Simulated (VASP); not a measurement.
Write the native input for VASP 6.6.1 that does the following.

```
Task                   : single point
Functional             : r2SCAN
Potentials or basis    : VASP PAW PBE potentials, release 64 (C, O)
Cutoff                 : 580 eV
k mesh                 : 1 × 1 × 1, shifted
Occupations            : fermi-dirac, width 0.05 eV
Spin                   : no spin polarisation
Dipole correction      : no
Further INCAR settings : LREAL = Auto; ALGO = Normal; EDIFF = 1e-06; NBANDS = 169; ISYM = 0
```

The system is C64O (a cell with a defect).

```
C O
1.0
     7.10761    0.00000    0.00000
     0.00000    7.10761    0.00000
     0.00000    0.00000    7.10761
C O
64 1
Direct
  0.99884 0.99925 0.00007
  0.00303 0.00367 0.50005
  0.00044 0.49949 0.00121
  0.99684 0.49963 0.49986
  0.49971 0.99735 0.99903
  0.49824 0.99788 0.49970
  0.49758 0.49806 0.99948
  0.46513 0.46593 0.46792
  0.12306 0.12311 0.12430
  0.12411 0.12501 0.62341
  0.12190 0.62286 0.12268
  0.12365 0.62430 0.62555
  0.62308 0.11868 0.12010
  0.62343 0.12448 0.62489
  0.62328 0.62274 0.12629
  0.65520 0.65642 0.65801
  0.24683 0.24723 0.99611
  0.24385 0.24440 0.49743
  0.24984 0.74772 0.99994
  0.24760 0.74535 0.49871
  0.74807 0.24896 0.99917
  0.74306 0.24816 0.49708
  0.75012 0.75005 0.00387
  0.76739 0.76999 0.51180
  0.37017 0.37030 0.11959
  0.36593 0.36679 0.62182
  0.37519 0.87167 0.12563
  0.37573 0.87221 0.62413
  0.87309 0.37429 0.12437
  0.87035 0.37836 0.62491
  0.87429 0.87434 0.12707
  0.88596 0.88685 0.62907
  0.24762 0.99550 0.24872
  0.24992 0.99882 0.74835
  0.23971 0.49577 0.24187
  0.24871 0.49862 0.74763
  0.74809 0.99783 0.25024
  0.75123 0.00351 0.75193
  0.74499 0.49576 0.24837
  0.75866 0.50653 0.76487
  0.37121 0.11885 0.37190
  0.37478 0.12354 0.87321
  0.35826 0.61582 0.36446
  0.37550 0.62374 0.87443
  0.87289 0.12453 0.37504
  0.87442 0.12686 0.87552
  0.87476 0.62659 0.37815
  0.88124 0.62660 0.88341
  0.99606 0.24802 0.24885
  0.99751 0.25069 0.74793
  0.99876 0.74807 0.25004
  0.00353 0.75205 0.75297
  0.49407 0.23550 0.23716
  0.49900 0.25015 0.74741
  0.49822 0.74400 0.25278
  0.50133 0.75557 0.75722
  0.11926 0.37232 0.37301
  0.12319 0.37464 0.87328
  0.12396 0.87339 0.37506
  0.12702 0.87513 0.87630
  0.61133 0.35237 0.35574
  0.62443 0.37701 0.87554
  0.62606 0.87419 0.38007
  0.62570 0.87797 0.87929
  0.60894 0.56121 0.51417
```

The input as run:

POSCAR

```
C64O
1.0
    7.1076060000      0.0000000000      0.0000000000
    0.0000000000      7.1076060000      0.0000000000
    0.0000000000      0.0000000000      7.1076060000
C O
64 1
Direct
    0.9988410000      0.9992500000      0.0000680000
    0.0030310000      0.0036740000      0.5000530000
    0.0004390000      0.4994930000      0.0012120000
    0.9968430000      0.4996270000      0.4998560000
    0.4997100000      0.9973540000      0.9990330000
    0.4982440000      0.9978810000      0.4997000000
    0.4975830000      0.4980570000      0.9994820000
    0.4651270000      0.4659270000      0.4679200000
    0.1230640000      0.1231120000      0.1242980000
    0.1241060000      0.1250090000      0.6234100000
    0.1219050000      0.6228570000      0.1226790000
    0.1236500000      0.6243000000      0.6255510000
    0.6230830000      0.1186820000      0.1201000000
    0.6234300000      0.1244790000      0.6248910000
    0.6232780000      0.6227360000      0.1262870000
    0.6552010000      0.6564220000      0.6580090000
    0.2468330000      0.2472340000      0.9961050000
    0.2438550000      0.2443950000      0.4974340000
    0.2498430000      0.7477220000      0.9999410000
    0.2476020000      0.7453460000      0.4987100000
    0.7480740000      0.2489630000      0.9991740000
    0.7430630000      0.2481630000      0.4970830000
    0.7501220000      0.7500480000      0.0038740000
    0.7673910000      0.7699940000      0.5118010000
    0.3701650000      0.3703010000      0.1195930000
    0.3659280000      0.3667950000      0.6218190000
    0.3751910000      0.8716670000      0.1256310000
    0.3757270000      0.8722050000      0.6241280000
    0.8730870000      0.3742870000      0.1243720000
    0.8703520000      0.3783630000      0.6249140000
    0.8742880000      0.8743410000      0.1270710000
    0.8859590000      0.8868520000      0.6290740000
    0.2476150000      0.9955020000      0.2487170000
    0.2499160000      0.9988230000      0.7483450000
    0.2397080000      0.4957710000      0.2418660000
    0.2487120000      0.4986180000      0.7476280000
    0.7480880000      0.9978310000      0.2502430000
    0.7512270000      0.0035080000      0.7519330000
    0.7449850000      0.4957640000      0.2483690000
    0.7586590000      0.5065260000      0.7648700000
    0.3712060000      0.1188520000      0.3719030000
    0.3747810000      0.1235380000      0.8732150000
    0.3582580000      0.6158240000      0.3644570000
    0.3755040000      0.6237450000      0.8744270000
    0.8728890000      0.1245290000      0.3750420000
    0.8744230000      0.1268570000      0.8755150000
    0.8747590000      0.6265910000      0.3781480000
    0.8812430000      0.6265990000      0.8834080000
    0.9960610000      0.2480240000      0.2488490000
    0.9975060000      0.2506910000      0.7479300000
    0.9987570000      0.7480660000      0.2500440000
    0.0035290000      0.7520540000      0.7529660000
    0.4940690000      0.2355010000      0.2371640000
    0.4990040000      0.2501500000      0.7474120000
    0.4982160000      0.7439970000      0.2527760000
    0.5013260000      0.7555730000      0.7572200000
    0.1192560000      0.3723230000      0.3730110000
    0.1231930000      0.3746360000      0.8732790000
    0.1239610000      0.8733880000      0.3750600000
    0.1270210000      0.8751260000      0.8762950000
    0.6113340000      0.3523660000      0.3557350000
    0.6244270000      0.3770060000      0.8755370000
    0.6260560000      0.8741910000      0.3800690000
    0.6256970000      0.8779730000      0.8792880000
    0.6089370000      0.5612100000      0.5141670000
```

INCAR.step1

```
SYSTEM = C64O
ALGO     = Normal         ! electronic algorithm
EDIFF    = 1E-5           ! SCF threshold, eV
ENCUT    = 580            ! plane-wave cutoff, eV
GGA      = PE             ! functional
GGA_COMPAT= .FALSE.      
ISMEAR   = -1             ! smearing method
ISYM     = 0            
LASPH    = .TRUE.         ! aspherical terms in the spheres
LCHARG   = .FALSE.        ! write CHGCAR
LREAL    = Auto         
LWAVE    = .TRUE.         ! write WAVECAR
NBANDS   = 169            ! bands
NELM     = 120            ! most SCF steps
PREC     = Accurate       ! precision mode
SIGMA    = 0.05           ! smearing width, eV
```

INCAR.step2

```
SYSTEM = C64O
ALGO     = Normal         ! electronic algorithm
EDIFF    = 1E-6           ! SCF threshold, eV
ENCUT    = 580            ! plane-wave cutoff, eV
GGA_COMPAT= .FALSE.      
ISIF     = 2              ! what is computed and relaxed
ISMEAR   = -1             ! smearing method
ISTART   = 1            
ISYM     = 0            
LASPH    = .TRUE.         ! aspherical terms in the spheres
LCHARG   = .FALSE.        ! write CHGCAR
LMIXTAU  = .TRUE.       
LREAL    = Auto         
LWAVE    = .FALSE.        ! write WAVECAR
METAGGA  = R2SCAN         ! meta-GGA
NBANDS   = 169            ! bands
NELM     = 120            ! most SCF steps
PREC     = Accurate       ! precision mode
SIGMA    = 0.05           ! smearing width, eV
```

KPOINTS

```
Automatic mesh
0
Gamma
  1 1 1
  0.25 0.25 0.25
```

Potentials or basis: VASP PAW PBE potentials, release 64 (C, O).

The run is started by

```bash
$ cat potpaw_PBE.64/C/POTCAR potpaw_PBE.64/O/POTCAR > POTCAR
$ cp INCAR.step1 INCAR
$ mpirun -np 1 vasp_std > vasp.out
$ cp INCAR.step2 INCAR
$ mpirun -np 1 vasp_std > vasp.out
```

Results of the run:

```yaml
Pressure: 15.8 GPa
Largest_force: 0.574 eV/Å
Band_gap_on_the_k_mesh: 5.22 eV
```

Caveat: the PAW data sets were made with another functional, which shifts forces and pressure a little.

Wall time 35 min on 1 thread of Intel Xeon 8259CL, on a shared host, peak memory 0.57 GiB.
